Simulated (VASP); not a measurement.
A run of VASP 6.6.1:

INCAR

```
SYSTEM = KCoF3
ALGO     = Normal         ! electronic algorithm
EDIFF    = 1E-7           ! SCF threshold, eV
ENCUT    = 520            ! plane-wave cutoff, eV
ISIF     = 2              ! what is computed and relaxed
ISMEAR   = 0              ! smearing method
ISPIN    = 2              ! spin polarisation
LASPH    = .True.         ! aspherical terms in the spheres
LCHARG   = .False.        ! write CHGCAR
LDAU     = .True.         ! DFT+U
LDAUJ    = 0 0 0        
LDAUL    = -1 2 -1        ! shell
LDAUPRINT= 1            
LDAUTYPE = 2            
LDAUU    = 0 3 0          ! U, eV
LMAXMIX  = 4              ! l up to which the mixer works
LORBIT   = 11             ! projections on sites
LREAL    = .False.        ! projectors in reciprocal space
LWAVE    = .False.        ! write WAVECAR
MAGMOM   = 0 2.85 0.08 0.08 0.08 ! initial moments
NBANDS   = 32             ! bands
NELM     = 150            ! most SCF steps
PREC     = Accurate       ! precision mode
SIGMA    = 0.05           ! smearing width, eV
```

Contents of KPOINTS:

```
k-points
0
Gamma
  5 5 5
  0 0 0
```

Contents of POSCAR:

```
KCoF3
1.0
    4.0709990000      0.0000000000      0.0000000000
    0.0000000000      4.0709990000      0.0000000000
    0.0000000000      0.0000000000      4.0709990000
K Co F
1 1 3
Direct
    0.0000000000      0.0000000000      0.0000000000
    0.5000000000      0.5000000000      0.5000000000
    0.0000000000      0.5000000000      0.5000000000
    0.5000000000      0.0000000000      0.5000000000
    0.5000000000      0.5000000000      0.0000000000
```

Potentials or basis: VASP PAW LDA potentials, release 64 (K_sv, Co, F).

The run is started by

```sh
$ cat potpaw_LDA.64/K_sv/POTCAR potpaw_LDA.64/Co/POTCAR potpaw_LDA.64/F/POTCAR > POTCAR
$ mpirun -np 1 vasp_std > vasp.out
```

Hardware: 1 thread of Oxide Virtual Turin-like Processor (shared host).

Task: How long does it take, and how much memory?

Result: It took 58 s on 1 thread of Oxide Virtual Turin-like Processor (shared host), peak memory 0.14 GiB. Counts: scf iterations 16, k points 10.
